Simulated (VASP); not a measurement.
Wanted: the native input for a VASP 6.6.1 run.

```
Task                   : single point
Functional             : PBE
Potentials or basis    : VASP PAW PBE potentials, release 64 (Ga_d, Sn_d, Se)
Cutoff                 : 500 eV
k mesh                 : 4 × 4 × 1
Occupations            : gaussian, width 0.15 eV
Spin                   : no spin polarisation
Dipole correction      : no
Further INCAR settings : ALGO = Normal; EDIFF = 1e-06; NBANDS = 56
```

The structure of Ga2SnSe lies in POSCAR:

```
Ga2SnSe
1.0
    3.8345886068      0.0000000000      0.0000000000
   -1.9172943034      3.3208511465      0.0000000000
    0.0000000000      0.0000000000     15.6236733112
Ga Sn Se
4 2 2
Direct
    0.0000000000      0.0000000000      0.0804979151
    0.0000000000      0.0000000000      0.9195020849
    0.3333333333      0.6666666667      0.4508712708
    0.6666666667      0.3333333333      0.5491287292
    0.3333333333      0.6666666667      0.6653280928
    0.6666666667      0.3333333333      0.3346719072
    0.3333333333      0.6666666667      0.1586486427
    0.6666666667      0.3333333333      0.8413513573
```

These files were run (other wordings do the same):

INCAR

```
SYSTEM = Ga2SnSe
PREC = Accurate ; ENCUT = 500
EDIFF = 1E-6 ; ISMEAR = 0
SIGMA = 0.15 ; LREAL = .FALSE.
LASPH = .TRUE. ; NELM = 120
ALGO = Normal ; ISIF = 2
LWAVE = .FALSE. ; LCHARG = .FALSE.
GGA = PE ; NBANDS = 56
GGA_COMPAT = .FALSE.
```

KPOINTS

```
Automatic mesh
0
G
  4 4 1
  0 0 0
```

Potentials or basis: VASP PAW PBE potentials, release 64 (Ga_d, Sn_d, Se).

Command:

```sh
$ cat potpaw_PBE.64/Ga_d/POTCAR potpaw_PBE.64/Sn_d/POTCAR potpaw_PBE.64/Se/POTCAR > POTCAR
$ mpirun -np 1 vasp_std > vasp.out
```

Results of the run:

* Pressure: 0.3 GPa
* Largest force: 0.064 eV/Å
* Band gap on the k mesh: zero (bands 46 and 47 overlap by 2.98 eV)

Caveat: the k points lie up to 0.47 Å⁻¹ apart, too coarse for converged energies and pressures of a metal; spin-orbit coupling is left out, which moves the levels of the heavy elements.

Wall time 56 s on 1 thread of Intel(R) Xeon(R) Processor (Emerald Rapids), on a shared host, peak memory 0.31 GiB.
